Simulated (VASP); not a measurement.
# LiBr (Fm-3m) in VASP: a series of runs

Runs on LiBr. Level: LDA. Tasks: single point.

All numbers are computed with VASP 6.6.1; they aren't measurements. Logs are shortened: lines on timing, memory, paths and dates and some standing lists are left out, and cuts for length are marked.

**1. The cell of the first run**

Symmetry: Fm-3m, No. 225, cubic system. The conventional cell has a = 5.389 Å, b = 5.389 Å, c = 5.389 Å, α = 90.00°, β = 90.00°, γ = 90.00°. Within 3.6 Å of Br (site symmetry m-3m) lie 6 Li at 2.69 Å. Within 3.6 Å of Li (site symmetry m-3m) lie 6 Br at 2.69 Å.

**2. Single point, LDA**

INCAR reads:

```
ALGO = Normal
EDIFF = 1E-6
ENCUT = 750
GGA_COMPAT = F
ISIF = 2
ISMEAR = -1
LASPH = T
LCHARG = T
LELF = T
LREAL = F
LVHAR = T
LWAVE = F
NBANDS = 12
NELM = 120
PREC = Accurate
SIGMA = 0.05
```

KPOINTS reads:

```
k-points
0
Gamma
  8 8 8
```

POSCAR reads:

```
LiBr
1.0
    0.0000000000      2.6944985299      2.6944985299
    2.6944985299      0.0000000000      2.6944985299
    2.6944985299      2.6944985299      0.0000000000
Br Li
1 1
Direct
    0.5000000000      0.5000000000      0.5000000000
    0.0000000000      0.0000000000      0.0000000000
```

Potentials or basis: VASP PAW LDA potentials, release 64 (Br, Li_sv).

Command:

```
> cat potpaw_LDA.64/Br/POTCAR potpaw_LDA.64/Li_sv/POTCAR > POTCAR
> mpirun -np 1 vasp_std > vasp.out
```

OUTCAR:

```text
EDIFF = 1E-6
   ENCUT = 750
   ISIF = 2
   ISMEAR = -1
   LASPH = T
   LREAL = F
   NELM = 120
   PREC = Accurate

 ion  position               nearest neighbor table
   1  0.500  0.500  0.500-   2 2.69   2 2.69   2 2.69   2 2.69   2 2.69   2 2.69
   2  0.000  0.000  0.000-   1 2.69   1 2.69   1 2.69   1 2.69   1 2.69   1 2.69

  LATTYP: Found a face centered cubic cell.
 ALAT       =     5.3889970598

  Lattice vectors:

 A1 = (   0.0000000000,   2.6944985299,   2.6944985299)
 A2 = (   2.6944985299,   0.0000000000,   2.6944985299)
 A3 = (   2.6944985299,   2.6944985299,   0.0000000000)

Analysis of symmetry for initial positions (statically):
=====================================================================
 Subroutine PRICEL returns:
 Original cell was already a primitive cell.

 Routine SETGRP: Setting up the symmetry group for a
 face centered cubic supercell.

 Subroutine GETGRP returns: Found 48 space group operations
 (whereof 48 operations were pure point group operations)
 out of a pool of 48 trial point group operations.

The static configuration has the point symmetry O_h .

Analysis of symmetry for dynamics (positions and initial velocities):
=====================================================================
 Subroutine PRICEL returns:
 Original cell was already a primitive cell.

 Routine SETGRP: Setting up the symmetry group for a
 face centered cubic supercell.

 Subroutine GETGRP returns: Found 48 space group operations
 (whereof 48 operations were pure point group operations)
 out of a pool of 48 trial point group operations.

The dynamic configuration has the point symmetry O_h .

 Subroutine INISYM returns: Found 48 space group operations
 (whereof 48 operations are pure point group operations),
 and found     1 'primitive' translations

----------------------------------------------------------------------------------------

                                     Primitive cell

  volume of cell :      39.1259

  direct lattice vectors                    reciprocal lattice vectors
     0.000000000  2.694498530  2.694498530    -0.185563286  0.185563286  0.185563286
     2.694498530  0.000000000  2.694498530     0.185563286 -0.185563286  0.185563286
     2.694498530  2.694498530  0.000000000     0.185563286  0.185563286 -0.185563286

  length of vectors
     3.810596365  3.810596365  3.810596365     0.321405039  0.321405039  0.321405039

  position of ions in fractional coordinates (direct lattice)
     0.500000000  0.500000000  0.500000000
     0.000000000  0.000000000  0.000000000

  ion indices of the primitive-cell ions
   primitive index   ion index
                 1           1
                 2           2

----------------------------------------------------------------------------------------

 KPOINTS: k-points

Automatic generation of k-mesh.
 Grid dimensions read from file:
 generate k-points for:    8    8    8

 Generating k-lattice:

  Cartesian coordinates                     Fractional coordinates (reciprocal lattice)
    -0.023195411  0.023195411  0.023195411     0.125000000  0.000000000  0.000000000
     0.023195411 -0.023195411  0.023195411     0.000000000  0.125000000  0.000000000
     0.023195411  0.023195411 -0.023195411     0.000000000  0.000000000  0.125000000

  Length of vectors
     0.040175630  0.040175630  0.040175630

  Shift w.r.t. Gamma in fractional coordinates (k-lattice)
     0.000000000  0.000000000  0.000000000

 Subroutine IBZKPT returns following result:
 ===========================================

 Found     29 irreducible k-points:

 Following reciprocal coordinates:
            Coordinates               Weight
  0.000000  0.000000  0.000000      1.000000
  0.125000  0.000000  0.000000      8.000000
  0.250000  0.000000  0.000000      8.000000
  0.375000  0.000000  0.000000      8.000000
  0.500000  0.000000  0.000000      4.000000
  0.125000  0.125000  0.000000      6.000000
[... 16 lines left out ...]
  0.500000  0.250000  0.125000     48.000000
 -0.375000  0.250000  0.125000     24.000000
 [... further k-points ...]
   k-points           NKPTS =     29   k-points in BZ     NKDIM =     29   number of bands    NBANDS=     12
   number of dos      NEDOS =    301   number of ions     NIONS =      2
   total plane-waves  NPLWV =  46656
   dimension x,y,z NGX =    36 NGY =   36 NGZ =   36
   dimension x,y,z NGXF=    72 NGYF=   72 NGZF=   72
   ions per type =               1   1
   NGX,Y,Z   is equivalent  to a cutoff of  15.71, 15.71, 15.71 a.u.
   NGXF,Y,Z  is equivalent  to a cutoff of  31.41, 31.41, 31.41 a.u.
 SYSTEM =  unknown system
   PREC   = accura    normal or accurate (medium, high low for compatibility)
   ISTART =      0    job   : 0-new  1-cont  2-samecut
   ICHARG =      2    charge: 1-file 2-atom 10-const
   ISPIN  =      1    spin polarized calculation?
   LNONCOLLINEAR =      F non collinear calculations
   LSORBIT =      F    spin-orbit coupling
   LASPH  =      T    aspherical Exc in radial PAW
   ENCUT  =  750.0 eV  55.12 Ry    7.42 a.u.   8.51  8.51  8.51*2*pi/ulx,y,z
   NELM   =    120;   NELMIN=  2; NELMDL= -5     # of ELM steps
   EDIFF  = 0.1E-05   stopping-criterion for ELM
   LREAL  =      F    real-space projection
   EDIFFG = 0.1E-04   stopping-criterion for IOM
   NSW    =      0    number of steps for IOM
   IBRION =     -1    ionic relax: 0-MD 1-quasi-New 2-CG
   NFREE  =      0    steps in history (QN), initial steepest desc. (CG)
   ISIF   =      2    stress and relaxation
   ISYM   =      2    0-nonsym 1-usesym 2-fastsym
   POTIM  = 0.5000    time-step for ionic-motion
   TEBEG  =    0.0;   TEEND  =   0.0 temperature during run
   PSTRESS=    0.0 pullay stress
   NELECT =      10.0000    total number of electrons
   NUPDOWN=      -1.0000    fix difference up-down
   EMIN   =  10.00;   EMAX   =-10.00  energy-range for DOS
   EFERMI =   0.00;   METHOD = LEGACY
   ISMEAR =    -1;   SIGMA  =   0.05  broadening in eV -4-tet -1-fermi 0-gaus
   EFERMI_NEDOS =   21; number of points for ismear=-14 and -15
   IALGO  =     38    algorithm
   IMIX   =      4    mixing-type and parameters
     AMIX     =   0.40;   BMIX     =  1.00
     AMIX_MAG =   1.60;   BMIX_MAG =  1.00
  volume/ion in A,a.u.               =      19.56       132.02
  Fermi-wavevector in a.u.,A,eV,Ry     =   1.038931  1.963296 14.685836  1.079378
  Thomas-Fermi vector in A             =   2.173438
   LORBIT       =      0    0 simple, 1 ext, 2 COOP (PROOUT), +10 PAW based schemes
   GGA     = CA    functional components
   LHFCALC =     F    Hartree Fock is set to
   AEXX    =    0.0000 exact exchange contribution
   IVDW    =     0    specifies the selected vdW correction
   LEPSILON=     F    determine dielectric tensor
   LRPA    =     F    only Hartree local field effects (RPA)
 non-spin polarized calculation
  energy-cutoff  :      750.00
  volume of cell :       39.13
 maximum number of plane-waves:      1850
 NGX is ok and might be reduce to    36
   NGX = 17   NGY = 17   NGZ = 17

 number of electron      10.0000001 magnetization

 Free energy of the ion-electron system (eV)
  ---------------------------------------------------
  ext. energy  EPLUGINS =         0.00000000
  ---------------------------------------------------
  free energy    TOTEN  =        -7.36505893 eV

  energy without entropy =       -7.36505893  energy(sigma->0) =       -7.36505893

 E-fermi :   1.9404     XC(G=0):  -9.0430

 val. band max:        0.7440600247   @ k =   0.0000   0.0000   0.0000
 cond. band min:       5.6876182616   @ k =   0.0000   0.0000   0.0000
 fundamental gap:      4.9435582370
 Fermi energy:         1.9403638248

 k-point     1 :       0.0000    0.0000    0.0000
  band No.  band energies     occupation
      1     -42.5076      2.00000
      2     -12.9358      2.00000
      3       0.7441      2.00000
      4       0.7441      2.00000
      5       0.7441      2.00000
      6       5.6876      0.00000
      7      11.1471      0.00000
      8      11.1471      0.00000
      9      11.1471      0.00000
     10      12.9439      0.00000
     11      12.9439      0.00000
     12      12.9439      0.00000

 k-point     2 :       0.1250    0.0000    0.0000
  band No.  band energies     occupation
      1     -42.5074      2.00000
      2     -12.8623      2.00000
      3       0.0857      2.00000
      4       0.6963      2.00000
      5       0.6963      2.00000
      6       6.2304      0.00000
      7      10.3946      0.00000
      8      10.9696      0.00000
      9      10.9696      0.00000
     10      12.1050      0.00000
     11      12.1050      0.00000
     12      13.3264      0.00000

 k-point     3 :       0.2500    0.0000    0.0000
  band No.  band energies     occupation
      1     -42.5068      2.00000
      2     -12.6750      2.00000
      3      -1.1263      2.00000
      4       0.5885      2.00000
      5       0.5885      2.00000
      6       6.6174      0.00000
      7       9.7914      0.00000
      8       9.7914      0.00000
      9      10.5437      0.00000
     10      13.0971      0.00000
     11      13.0971      0.00000
     12      13.7375      0.00000

 k-point     4 :       0.3750    0.0000    0.0000
  band No.  band energies     occupation
      1     -42.5062      2.00000
      2     -12.4712      2.00000
      3      -2.0982      2.00000
      4       0.4902      2.00000
      5       0.4902      2.00000
      6       6.3084      0.00000
      7       8.9384      0.00000
      8       8.9384      0.00000
      9      12.0173      0.00000
     10      14.2343      0.00000
     11      14.9563      0.00000
     12      14.9563      0.00000

 k-point     5 :       0.5000    0.0000    0.0000
  band No.  band energies     occupation
      1     -42.5059      2.00000
      2     -12.3810      2.00000
      3      -2.4634      2.00000
      4       0.4520      2.00000
      5       0.4520      2.00000
      6       6.1282      0.00000
      7       8.6449      0.00000
      8       8.6449      0.00000
      9      12.9010      0.00000
     10      14.7854      0.00000
     11      16.7479      0.00000
     12      16.7479      0.00000
[... 228 lines left out ...]
      1     -42.5053      2.00000
      2     -12.1488      2.00000
      3      -2.5045      2.00000
      4      -0.5486      2.00000
      5      -0.5486      2.00000
      6       6.9068      0.00000
      7       7.5459      0.00000
      8      12.6178      0.00000
      9      13.2945      0.00000
     10      13.2945      0.00000
     11      16.7835      0.00000
     12      18.5985      0.00000

 k-point    22 :       0.3750    0.2500    0.1250
  band No.  band energies     occupation
      1     -42.5063      2.00000
      2     -12.5225      2.00000
      3      -1.3493      2.00000
      4      -0.2870      2.00000
      5       0.3444      2.00000
      6       7.9635      0.00000
      7       8.7547      0.00000
      8       9.1861      0.00000
      9      10.9807      0.00000
     10      12.2772      0.00000
     11      15.5260      0.00000
     12      15.9159      0.00000

 k-point    23 :       0.5000    0.2500    0.1250
  band No.  band energies     occupation
      1     -42.5058      2.00000
      2     -12.3478      2.00000
      3      -1.9185      2.00000
      4      -0.6835      2.00000
      5       0.1581      2.00000
      6       7.8311      0.00000
      7       8.5508      0.00000
      8       9.8002      0.00000
      9      10.8950      0.00000
     10      13.5024      0.00000
     11      16.2814      0.00000
     12      16.7270      0.00000

 k-point    24 :      -0.3750    0.2500    0.1250
  band No.  band energies     occupation
      1     -42.5056      2.00000
      2     -12.2714      2.00000
      3      -2.1662      2.00000
      4      -0.7911      2.00000
      5       0.0526      2.00000
      6       7.6530      0.00000
      7       8.5258      0.00000
      8       9.8855      0.00000
      9      11.6042      0.00000
     10      14.3587      0.00000
     11      14.8137      0.00000
     12      17.6134      0.00000

 [... further k-points ...]

------------------------ aborting loop because EDIFF is reached ----------------------------------------

  FORCE on cell =-STRESS in cart. coord.  units (eV):
  Direction    XX          YY          ZZ          XY          YZ          ZX
  --------------------------------------------------------------------------------------
  -------------------------------------------------------------------------------------
  Total       -0.3316280     -0.3316280     -0.3316280     -0.0000000     -0.0000000      0.0000000
  in kB      -13.5799442    -13.5799442    -13.5799442     -0.0000000     -0.0000000      0.0000000
  external PRESSURE =     -13.5799442 kB  Pullay stress =       0.0000000 kB

 VOLUME and BASIS-vectors are now :
 -----------------------------------------------------------------------------
  energy-cutoff  :      750.00
  volume of cell :       39.13
      direct lattice vectors                 reciprocal lattice vectors
     0.000000000  2.694498530  2.694498530    -0.185563286  0.185563286  0.185563286
     2.694498530  0.000000000  2.694498530     0.185563286 -0.185563286  0.185563286
     2.694498530  2.694498530  0.000000000     0.185563286  0.185563286 -0.185563286

 POSITION                                       TOTAL-FORCE (eV/Angst)
 -----------------------------------------------------------------------------------
      2.69450      2.69450      2.69450        -0.000000      0.000000     -0.000000
      0.00000      0.00000      0.00000         0.000000     -0.000000      0.000000
 -----------------------------------------------------------------------------------
    total drift:                                0.000000      0.000000      0.000000

  FREE ENERGIE OF THE ION-ELECTRON SYSTEM (eV)
  ---------------------------------------------------
  free  energy   TOTEN  =        -7.3650589336 eV

  energy  without entropy=       -7.3650589336  energy(sigma->0) =       -7.36505893
```

Run time: 28 s. Hardware: 1 thread of Intel Xeon 8259CL, shared host; peak memory 0.18 GiB.

Results:

- Free energy: -7.3651 eV
- Pressure: -1.4 GPa
- Band gap on the k mesh: 4.94 eV

A k mesh can miss the band edges. A hybrid or GW would open this gap; LDA tends to underestimate it.

**3. Single point, LDA**

This run uses another cell than the first one, of 20.40 Å³/atom.

INCAR reads:

```
ALGO = Normal ; EDIFF = 1E-6
ENCUT = 750 ; GGA = CA
GGA_COMPAT = F ; ISIF = 2
ISMEAR = -1 ; LASPH = T
LCHARG = F ; LREAL = F
LWAVE = F ; NBANDS = 12
NELM = 120 ; PREC = Accurate
SIGMA = 0.05
```

KPOINTS is that of step 2.

POSCAR reads:

```
LiBr
1.0
    0.0000000000      2.7321887055      2.7321887055
    2.7321887055      0.0000000000      2.7321887055
    2.7321887055      2.7321887055      0.0000000000
Br Li
1 1
Direct
    0.5000000000      0.5000000000      0.5000000000
    0.0000000000      0.0000000000      0.0000000000
```

Potentials or basis: VASP PAW LDA potentials, release 64 (Br, Li_sv).

Command:

```
> cat potpaw_LDA.64/Br/POTCAR potpaw_LDA.64/Li_sv/POTCAR > POTCAR
> mpirun -np 1 vasp_std > vasp.out
```

Run time: 28 s. Hardware: 1 thread of Intel Xeon 8259CL, shared host; peak memory 0.18 GiB.

Results (log left out):

* Free energy: -7.3457 eV
* Pressure: -2.4 GPa
* Band gap on the k mesh: 4.75 eV

Levels at points of the mesh, in eV from the valence-band top:
| k point | band 2 | band 3 | band 4 | band 5 | band 6 | band 7 | band 8 | band 9 |
| --- | --- | --- | --- | --- | --- | --- | --- | --- |
| (0.00, 0.00, 0.00) | -13.53 | 0.00 | 0.00 | 0.00 | 4.75 | 10.37 | 10.37 | 10.37 |
| (0.50, 0.00, 0.00) | -13.03 | -3.02 | -0.27 | -0.27 | 5.36 | 7.90 | 7.90 | 11.73 |
| (0.50, 0.50, 0.00) | -12.82 | -3.05 | -1.20 | -1.20 | 6.10 | 6.87 | 11.52 | 12.27 |
